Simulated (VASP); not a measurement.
A run of VASP 6.6.1:

POSCAR

```
Ga4Sb3As
1.0
   -3.0093537611      3.0093537611      6.0095316399
    3.0093537611     -3.0093537611      6.0095316399
    3.0093537611      3.0093537611     -6.0095316399
As Ga Sb
1 4 3
Direct
    0.0000000000      0.0000000000      0.0000000000
    0.6421180610      0.6421180610      0.5254818845
    0.8833638235      0.3578819390      0.0000000000
    0.1166361765      0.1166361765      0.4745181155
    0.3578819390      0.8833638235      0.0000000000
    0.2500000000      0.7500000000      0.5000000000
    0.5000000000      0.5000000000      0.0000000000
    0.7500000000      0.2500000000      0.5000000000
```

INCAR.step1

```
SYSTEM = Ga4Sb3As
PREC     = Accurate       ! precision mode
ENCUT    = 520            ! plane-wave cutoff, eV
ISMEAR   = -1             ! smearing method
SIGMA    = 0.02           ! smearing width, eV
LREAL    = .FALSE.        ! projectors in reciprocal space
LASPH    = .TRUE.         ! aspherical terms in the spheres
NELM     = 100            ! most SCF steps
NBANDS   = 46             ! bands
GGA      = PE             ! functional
ALGO     = Normal         ! electronic algorithm
EDIFF    = 1E-4           ! SCF threshold, eV
LWAVE    = .TRUE.         ! write WAVECAR
LCHARG   = .FALSE.        ! write CHGCAR
```

File INCAR.step2:

```
SYSTEM = Ga4Sb3As
PREC     = Accurate       ! precision mode
ENCUT    = 520            ! plane-wave cutoff, eV
EDIFF    = 1E-7           ! SCF threshold, eV
ISMEAR   = -1             ! smearing method
SIGMA    = 0.02           ! smearing width, eV
LREAL    = .FALSE.        ! projectors in reciprocal space
LASPH    = .TRUE.         ! aspherical terms in the spheres
NELM     = 100            ! most SCF steps
ALGO     = Normal         ! electronic algorithm
ISIF     = 2              ! what is computed and relaxed
LWAVE    = .FALSE.        ! write WAVECAR
LCHARG   = .TRUE.         ! write CHGCAR
METAGGA  = R2SCAN         ! meta-GGA
LMIXTAU  = .TRUE.       
LELF     = .TRUE.         ! ELF
LVHAR    = .TRUE.       
NBANDS   = 46             ! bands
ISTART   = 1
```

KPOINTS

```
regular mesh
0
G
  6 6 6
  0 0 0
```

Potentials or basis: VASP PAW PBE potentials, release 64 (As, Ga_d, Sb).

Run with:

```console
$ cat potpaw_PBE.64/As/POTCAR potpaw_PBE.64/Ga_d/POTCAR potpaw_PBE.64/Sb/POTCAR > POTCAR
$ cp INCAR.step1 INCAR
$ mpirun -np 1 vasp_std > vasp.out
$ cp INCAR.step2 INCAR
$ mpirun -np 1 vasp_std > vasp.out
```

Hardware: 1 thread of Intel Xeon 8481C, on a shared host.

**Question.** How long does it take, and how much memory?

**Answer.** Run time: 34 min on 1 thread of Intel Xeon 8481C, on a shared host, peak memory 0.64 GiB. Counts: k points 30.
